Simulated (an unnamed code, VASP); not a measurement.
## CuPd in VASP and in the unnamed code

The input INCAR:

```
PREC = Accurate
ENCUT = 820
EDIFF = 1E-7
ISMEAR = 0
SIGMA = 0.1
LREAL = F
LASPH = T
NELM = 120
ALGO = Normal
ISIF = 3
LWAVE = F
LCHARG = F
IBRION = 2
NSW = 70
EDIFFG = -0.005
GGA_COMPAT = F
NELMIN = 4
```

Contents of KPOINTS:

```
regular mesh
0
Gamma
  14 14 14
```

POSCAR

```
CuPd
1.0
    3.0147878226      0.0000000000      0.0000000000
    0.0000000000      3.0147878226      0.0000000000
    0.0000000000      0.0000000000      3.0147878226
Cu Pd
1 1
Direct
    0.0000000000      0.0000000000      0.0000000000
    0.5000000000      0.5000000000      0.5000000000
```

Input for the unnamed code:

```yaml
crystal:
  lattice:
    - [3.0147878226, 0.0, 0.0]
    - [0.0, 3.0147878226, 0.0]
    - [0.0, 0.0, 3.0147878226]
  atoms:
    - { symbol: Cu, position: [0.0, 0.0, 0.0] }
    - { symbol: Pd, position: [0.5, 0.5, 0.5] }
basis:
  ecutwfc: 420
kpoints:
  mp_grid: { grid: [14, 14, 14] }
hamiltonian:
  xc: lda
scf:
  occupations: { method: gaussian, width: 0.1 }
output:
  forces: true
  stress: true
  eigenvalues: true
relax:
  adjacent_minimum: "off"
  f_tol: 0.005
  max_steps: 50
  cell: { stress_tol: 0.05 }
```

Alike in both runs: task relaxation of cell and atoms; functional LDA; k mesh 14 × 14 × 14; occupations gaussian, width 0.1 eV; no spin polarisation.

|  | VASP | unnamed code |
| --- | --- | --- |
| version | VASP 6.6.1 | unnamed code |
| potentials or method | VASP PAW LDA potentials, release 64 (Cu_sv_GW, Pd_sv_GW) | scalar-relativistic, plane waves, PAW |
| plane-wave cutoff (eV) | 820 | 420 |
| valence electrons in the cell | 37 | 37 |

```tsv
	VASP	unnamed code	unnamed code less VASP
gap on the k mesh at the Fermi level, each at its own relaxed structure (eV)	none	none	-
relaxed volume (Å³/atom)	12.59	12.57	-0.015
relaxed length of the cell vector where the two differ most in proportion (Å)	2.931	2.930	-0.0012
```

LDA's correlation is that of Perdew and Zunger in VASP and of Perdew and Wang (1992) in the unnamed code. A gap of «none» marks a metal or a gap that the smearing closes.

How long it took:

- unnamed code: 24 s of wall time on 1 thread (processor not recorded), started by `dft run input.yaml --threads 1 --pin off --max-ram 2560MiB --backend cpu --events-out ev --progress --plain --runs-dir out`.

Each time is that of a single run on a shared host, so it is rough. The unnamed code's time covers its whole relaxation, of 5 steps. The unnamed code was a development build. These times show the scale of the cost.
